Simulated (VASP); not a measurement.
# CaF2 (Fm-3m) in VASP: vibrations by perturbation theory with PBE

Aim: the vibrations by perturbation theory of CaF2 with PBE.

Everything below comes from runs of VASP 6.6.1. Logs are shortened: lines on timing, memory, paths and dates and some standing lists are left out, and cuts for length are marked.

### Step 1. The cell of the first run

Symmetry: Fm-3m, No. 225, cubic system. The conventional cell has a = 5.245 Å, b = 5.245 Å, c = 5.245 Å, α = 90.00°, β = 90.00°, γ = 90.00°. Ca (site symmetry m-3m) has 8 F at 2.27 Å within 3.0 Å. F (site symmetry -43m) has 4 Ca at 2.27 Å and 6 F at 2.62 Å within 3.0 Å.

### Step 2. Vibrations by perturbation theory, PBE

The input, INCAR:

```
  ALGO = Normal
  EDIFF = 1E-8
  ENCUT = 600
  GGA = PE
  GGA_COMPAT = F
  IBRION = 8
  ISIF = 2
  ISMEAR = 0
  LASPH = T
  LCHARG = F
  LEPSILON = T
  LREAL = F
  LWAVE = F
  NELM = 120
  NSW = 1
  PREC = Accurate
  SIGMA = 0.01
```

The input, KPOINTS:

```
k-points
0
Gamma
  8 8 8
```

The input, POSCAR:

```
CaF2
1.0
    0.0000000000      2.6227068080      2.6227068080
    2.6227068080      0.0000000000      2.6227068080
    2.6227068080      2.6227068080      0.0000000000
Ca F
1 2
Direct
    0.0000000000      0.0000000000      0.0000000000
    0.2500000000      0.2500000000      0.2500000000
    0.7500000000      0.7500000000      0.7500000000
```

Potentials or basis: VASP PAW PBE potentials, release 64 (Ca_sv, F).

On the command line:

```bash
cat potpaw_PBE.64/Ca_sv/POTCAR potpaw_PBE.64/F/POTCAR > POTCAR
mpirun -np 1 vasp_std > vasp.out
```

OUTCAR:

```text
EDIFF = 1E-8
   ENCUT = 600
   GGA = PE
   IBRION = 8
   ISIF = 2
   ISMEAR = 0
   LASPH = T
   LEPSILON = T
   LREAL = F
   NELM = 120
   NSW = 1
   PREC = Accurate

 ion  position               nearest neighbor table
   1  0.000  0.000  0.000-   3 2.27   3 2.27   3 2.27   2 2.27   3 2.27   2 2.27   2 2.27   2 2.27

   2  0.250  0.250  0.250-   1 2.27   1 2.27   1 2.27   1 2.27
   3  0.750  0.750  0.750-   1 2.27   1 2.27   1 2.27   1 2.27

  LATTYP: Found a face centered cubic cell.
 ALAT       =     5.2454136160

  Lattice vectors:

 A1 = (   0.0000000000,   2.6227068080,   2.6227068080)
 A2 = (   2.6227068080,   0.0000000000,   2.6227068080)
 A3 = (   2.6227068080,   2.6227068080,   0.0000000000)

Analysis of symmetry for initial positions (statically):
=====================================================================
 Subroutine PRICEL returns:
 Original cell was already a primitive cell.

 Routine SETGRP: Setting up the symmetry group for a
 face centered cubic supercell.

 Subroutine GETGRP returns: Found 48 space group operations
 (whereof 48 operations were pure point group operations)
 out of a pool of 48 trial point group operations.

The static configuration has the point symmetry O_h .

Analysis of symmetry for dynamics (positions and initial velocities):
=====================================================================
 Subroutine PRICEL returns:
 Original cell was already a primitive cell.

 Routine SETGRP: Setting up the symmetry group for a
 face centered cubic supercell.

 Subroutine GETGRP returns: Found 48 space group operations
 (whereof 48 operations were pure point group operations)
 out of a pool of 48 trial point group operations.

The dynamic configuration has the point symmetry O_h .

 Subroutine INISYM returns: Found 48 space group operations
 (whereof 48 operations are pure point group operations),
 and found     1 'primitive' translations

----------------------------------------------------------------------------------------

                                     Primitive cell

  volume of cell :      36.0811

  direct lattice vectors                    reciprocal lattice vectors
     0.000000000  2.622706808  2.622706808    -0.190642735  0.190642735  0.190642735
     2.622706808  0.000000000  2.622706808     0.190642735 -0.190642735  0.190642735
     2.622706808  2.622706808  0.000000000     0.190642735  0.190642735 -0.190642735

  length of vectors
     3.709067538  3.709067538  3.709067538     0.330202904  0.330202904  0.330202904

  position of ions in fractional coordinates (direct lattice)
     0.000000000  0.000000000  0.000000000
     0.250000000  0.250000000  0.250000000
     0.750000000  0.750000000  0.750000000

  ion indices of the primitive-cell ions
   primitive index   ion index
                 1           1
                 2           2
                 3           3

----------------------------------------------------------------------------------------

 KPOINTS: k-points
[... 624 lines left out ...]

------------------------ aborting loop because EDIFF is reached ----------------------------------------

--------------------------------------- Ionic step        3  -------------------------------------------

------------------------ aborting loop because EDIFF is reached ----------------------------------------

 PIEZOELECTRIC TENSOR FIELD DIRECTION 3  (e Angst)
 -----------------------------------------------------------------------------
     0.00017  0.00000  0.00000           (  0.00000  0.00000 -0.00000)
     0.00000  0.00017 -0.00000           (  0.00000  0.00000  0.00000)
    -0.00000  0.00000 -0.00014           ( -0.00000  0.00000 -0.00001)

 PIEZOELECTRIC TENSOR FIELD DIRECTION 3  (C/m^2)
 -----------------------------------------------------------------------------
     0.00007  0.00000  0.00000
     0.00000  0.00007 -0.00000
    -0.00000  0.00000 -0.00006

--------------------------------------- Ionic step        4  -------------------------------------------

------------------------ aborting loop because EDIFF is reached ----------------------------------------

[... ionic steps 5 to 6 ...]

--------------------------------------- Ionic step        7  -------------------------------------------

 Free energy of the ion-electron system (eV)
  ---------------------------------------------------
  ---------------------------------------------------
  free energy    TOTEN  =        -0.53623851 eV

  energy without entropy =       -0.53623851

------------------------ aborting loop because EDIFF is reached ----------------------------------------

 INTERNAL STRAIN TENSOR  FOR ION    2  DIRECTION 1   (eV/Angst):
 -----------------------------------------------------------------------------
    -0.00702  0.00000  0.00000
     0.00000  0.00226 -6.03976
     0.00000 -6.03976  0.00226

 MACROSCOPIC STATIC DIELECTRIC TENSOR (including local field effects in DFT)
 ------------------------------------------------------
           2.354113    -0.000000    -0.000000
          -0.000000     2.354113    -0.000000
           0.000000    -0.000000     2.354113
 ------------------------------------------------------

 PIEZOELECTRIC TENSOR (including local field effects)  for field in x, y, z        (e  Angst)
          XX          YY          ZZ          XY          YZ          ZX
  --------------------------------------------------------------------------------
  x     0.00000     0.00000     0.00000     0.00000     0.00000     0.00000
  y     0.00000     0.00000     0.00000     0.00000     0.00000     0.00000
  z     0.00000     0.00000     0.00000     0.00000     0.00000     0.00000

 PIEZOELECTRIC TENSOR (including local field effects)  for field in x, y, z        (C/m^2)
          XX          YY          ZZ          XY          YZ          ZX
  --------------------------------------------------------------------------------
  x     0.00000     0.00000     0.00000     0.00000     0.00000     0.00000
  y     0.00000     0.00000     0.00000     0.00000     0.00000     0.00000
  z     0.00000     0.00000     0.00000     0.00000     0.00000     0.00000

 BORN EFFECTIVE CHARGES (including local field effects) (in |e|, cummulative output)
 ---------------------------------------------------------------------------------
 ion    1
    1     2.39631     0.00000     0.00000
    2     0.00000     2.39631     0.00000
    3     0.00000     0.00000     2.39631
 ion    2
    1    -1.19816     0.00000     0.00000
    2     0.00000    -1.19816     0.00000
    3     0.00000     0.00000    -1.19816
 ion    3
    1    -1.19816     0.00000     0.00000
    2     0.00000    -1.19816     0.00000
    3     0.00000     0.00000    -1.19816

 INTERNAL STRAIN TENSOR FOR ION    3 for displacements in x,y,z  (eV/Angst):
          X           Y           Z          XY          YZ          ZX
  --------------------------------------------------------------------------------
  x     0.00000     0.00000     0.00000     0.00000     6.03976     0.00000
  y     0.00000     0.00000     0.00000     0.00000     0.00000     6.03976
  z     0.00000     0.00000     0.00000     6.03976     0.00000     0.00000

 SECOND DERIVATIVES (NOT SYMMETRIZED)
 ------------------------------------
               1X          1Y          1Z          2X          2Y          2Z          3X          3Y          3Z
  1X    -8.130912    0.000000    0.000000    4.065456    0.000000    0.000000    4.065456    0.000000    0.000000
  1Y     0.000000   -8.130912    0.000000    0.000000    4.065456    0.000000    0.000000    4.065456    0.000000
  1Z     0.000000    0.000000   -8.130912    0.000000    0.000000    4.065456    0.000000    0.000000    4.065456
  2X     4.084035    0.000000    0.000000   -7.304842    0.000000    0.000000    3.220807    0.000000    0.000000
  2Y     0.000000    4.084035    0.000000    0.000000   -7.304842    0.000000    0.000000    3.220807    0.000000
  2Z     0.000000    0.000000    4.084035    0.000000    0.000000   -7.304842    0.000000    0.000000    3.220807
  3X     4.084035    0.000000    0.000000    3.220807    0.000000    0.000000   -7.304842    0.000000    0.000000
  3Y     0.000000    4.084035    0.000000    0.000000    3.220807    0.000000    0.000000   -7.304842    0.000000
  3Z     0.000000    0.000000    4.084035    0.000000    0.000000    3.220807    0.000000    0.000000   -7.304842

 Eigenvectors and eigenvalues of the dynamical matrix
 ----------------------------------------------------

   1 f  =   11.636470 THz    73.114095 2PiTHz  388.150846 cm-1    48.124550 meV
             X         Y         Z           dx          dy          dz
      0.000000  0.000000  0.000000     0.000000   -0.000000    0.000000
      1.311353  1.311353  1.311353    -0.064262    0.015772    0.704004
      3.934060  3.934060  3.934060     0.064262   -0.015772   -0.704004
[... 43 lines left out ...]
   9 f/i=    0.011514 THz     0.072347 2PiTHz    0.384080 cm-1     0.047620 meV
             X         Y         Z           dx          dy          dz
      0.000000  0.000000  0.000000    -0.712381    0.076618    0.033409
      1.311353  1.311353  1.311353    -0.489354    0.052631    0.022949
      3.934060  3.934060  3.934060    -0.489354    0.052631    0.022949

--------------------------------------------------------------------------------------------------------

 MACROSCOPIC STATIC DIELECTRIC TENSOR IONIC CONTRIBUTION
 ------------------------------------------------------
           3.536495     0.000000     0.000000
           0.000000     3.536495    -0.000000
          -0.000000    -0.000000     3.536495
 ------------------------------------------------------

 ELASTIC MODULI CONTR FROM IONIC RELAXATION (kBar)
 Direction    XX          YY          ZZ          XY          YZ          ZX
 --------------------------------------------------------------------------------
 XX          -0.0000     -0.0000     -0.0000     -0.0000     -0.0000     -0.0000
 YY          -0.0000     -0.0000     -0.0000     -0.0000     -0.0000      0.0000
 ZZ          -0.0000     -0.0000     -0.0000      0.0000     -0.0000     -0.0000
 XY          -0.0000     -0.0000      0.0000   -307.7881      0.0000      0.0000
 YZ          -0.0000     -0.0000     -0.0000      0.0000   -307.7881     -0.0000
 ZX          -0.0000      0.0000     -0.0000      0.0000     -0.0000   -307.7881
 --------------------------------------------------------------------------------

 PIEZOELECTRIC TENSOR IONIC CONTR  for field in x, y, z        (C/m^2)
          XX          YY          ZZ          XY          YZ          ZX
  --------------------------------------------------------------------------------
  x    -0.00000    -0.00000    -0.00000     0.00000     0.00000    -0.00000
  y    -0.00000    -0.00000    -0.00000     0.00000    -0.00000    -0.00000
  z     0.00000    -0.00000     0.00000    -0.00000    -0.00000     0.00000
```

Run time: 8.2 min. Hardware: 1 thread of Intel Xeon 6975P-C (Granite Rapids), shared host; peak memory 0.36 GiB.

Results:

* Electronic dielectric tensor (diagonal): 2.35
* Born charges (mean of the diagonal): Ca +2.40; F -1.20 e
* Highest phonon frequency at Γ, LO-TO splitting left out: 388 cm⁻¹

Phonon frequencies in cm⁻¹ (negative: imaginary):
```csv
q point,frequencies
"(0.000, 0.000, 0.000)",0 0 0 337 337 337 388 388 388
```

Electronic dielectric tensor:
```
2.35 0.00 0.00
0.00 2.35 0.00
0.00 0.00 2.35
```

Born effective charge tensors (e):
atom 1, Ca
```
2.40 0.00 0.00
0.00 2.40 0.00
0.00 0.00 2.40
```
atom 2, F
```
-1.20  0.00  0.00
 0.00 -1.20  0.00
 0.00  0.00 -1.20
```
atom 3, F
```
-1.20  0.00  0.00
 0.00 -1.20  0.00
 0.00  0.00 -1.20
```

Caveat: the cell wasn't relaxed at this level first, which shifts response properties.
